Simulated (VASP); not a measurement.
A run of VASP 6.6.1 is set up as follows.

File INCAR:

```
  PREC = Accurate
  ENCUT = 500
  EDIFF = 1E-6
  ISMEAR = -1
  SIGMA = 0.05
  LREAL = F
  LASPH = T
  NELM = 120
  ALGO = Normal
  ISIF = 2
  LWAVE = F
  LCHARG = F
  GGA = PE
  NBANDS = 15
  GGA_COMPAT = F
```

The input KPOINTS:

```
Automatic mesh
0
Gamma
  7 7 7
```

POSCAR

```
PtSe
1.0
   -0.0607489446      3.0374472300      3.0374472300
    3.0374472300     -0.0607489446      3.0374472300
    2.9766982854      2.9766982854      0.0000000000
Pt Se
1 1
Direct
    0.0000000000      0.0000000000      0.0000000000
    0.2500000000      0.2500000000      0.2500000000
```

Potentials or basis: VASP PAW PBE potentials, release 64 (Pt, Se).

Run with:

```sh
$ cat potpaw_PBE.64/Pt/POTCAR potpaw_PBE.64/Se/POTCAR > POTCAR
$ mpirun -np 1 vasp_std > vasp.out
```

Question: Estimate the pressure.

Answer: -11.2 GPa.

Question: What does it give for the largest force?

Answer: 0.024 eV/Å.

Question: What does it give for the band gap on the k mesh?

Answer: Zero (bands 8 and 9 overlap by 2.42 eV).

Stress tensor (GPa, compression positive):
```
-11.19   0.33   0.00
  0.33 -11.19   0.00
  0.00   0.00 -11.17
```

Caveat: the cell stands under tension; spin-orbit coupling is left out, which moves the levels of the heavy elements.

Run time: the PBE single point behind this (2 atoms in its input) needed 21 s on one MPI rank of Intel Xeon 8481C. The host was shared with other jobs.
